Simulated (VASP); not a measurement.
A run of VASP 6.6.1 is set up as follows.

Contents of INCAR:

```
ALGO = Normal
EDIFF = 1E-7
EDIFFG = -0.002
ENCUT = 600
GGA_COMPAT = False
IBRION = 2
ISIF = 3
ISMEAR = 0
LASPH = True
LCHARG = False
LREAL = False
LWAVE = False
NELM = 120
NELMIN = 4
NSW = 100
PREC = Accurate
SIGMA = 0.1
```

Contents of KPOINTS:

```
k-points
0
Gamma
  16 16 16
```

The input POSCAR:

```
TaN
1.0
    0.0000000000      2.1747615134      2.1747615134
    2.1747615134      0.0000000000      2.1747615134
    2.1747615134      2.1747615134      0.0000000000
Ta N
1 1
Direct
    0.0000000000      0.0000000000      0.0000000000
    0.5000000000      0.5000000000      0.5000000000
```

Potentials or basis: VASP PAW LDA potentials, release 64 (Ta_pv, N).

Command:

```bash
$ cat potpaw_LDA.64/Ta_pv/POTCAR potpaw_LDA.64/N/POTCAR > POTCAR
$ mpirun -np 1 vasp_std > vasp.out
```

Question: What does it give for the relaxed cell?

Answer: a = 3.080 Å, b = 3.080 Å, c = 3.080 Å, α = 60.00°, β = 60.00°, γ = 60.00°.

Question: Estimate the relaxed volume.

Answer: 10.33 Å³/atom.

Final structure:
```cif
data_structure
_symmetry_space_group_name_H-M 'P 1'
_symmetry_Int_Tables_number 1
_cell_length_a 3.0803
_cell_length_b 3.0803
_cell_length_c 3.0803
_cell_angle_alpha 60.000
_cell_angle_beta 60.000
_cell_angle_gamma 60.000
_cell_volume 20.67
loop_
_atom_site_label
_atom_site_type_symbol
_atom_site_fract_x
_atom_site_fract_y
_atom_site_fract_z
_atom_site_occupancy
Ta1 Ta 0.00000 0.00000 0.00000 1
N1 N 0.50000 0.50000 0.50000 1
```

Caveat: the highest band is partly filled, so the run has too few bands.

Timing: the LDA cell relaxation behind this (2 atoms in its input) needed 94 s (wall time) on one MPI rank of Intel Xeon (Emerald Rapids). The host was shared with other jobs, which can slow a run.
